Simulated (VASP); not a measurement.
ZrSe2, 3 atoms in the cell. The cell holds a slab with vacuum, 3 atoms: a = 3.587 Å, b = 3.587 Å, c = 24.534 Å, α = 90.00°, β = 90.00°, γ = 120.00°. 

- Program: VASP 6.6.1
- Task: single point
- Functional: PBE
- Dispersion: D3(BJ)
- Potentials or basis: VASP PAW PBE potentials, release 64 (Zr_sv, Se)
- Cutoff: 400 eV
- k mesh: 9 × 9 × 1
- Occupations: gaussian, width 0.05 eV
- Spin: no spin polarisation
- Dipole correction: yes
- Further INCAR settings: ALGO = Normal; EDIFF = 1e-06; NBANDS = 19; NELMDL = -8

Potentials or basis: VASP PAW PBE potentials, release 64 (Zr_sv, Se).

Run with:

```sh
$ cat potpaw_PBE.64/Zr_sv/POTCAR potpaw_PBE.64/Se/POTCAR > POTCAR
$ mpirun -np 1 vasp_std > vasp.out
```

Hardware: 1 thread of Intel Xeon 8259CL, with other jobs on the host.

Question: Estimate the wall time of this run.

Answer: Run time: 78 s on 1 thread of Intel Xeon 8259CL, with other jobs on the host, peak memory 0.31 GiB. Counts: scf iterations 25, k points 12.
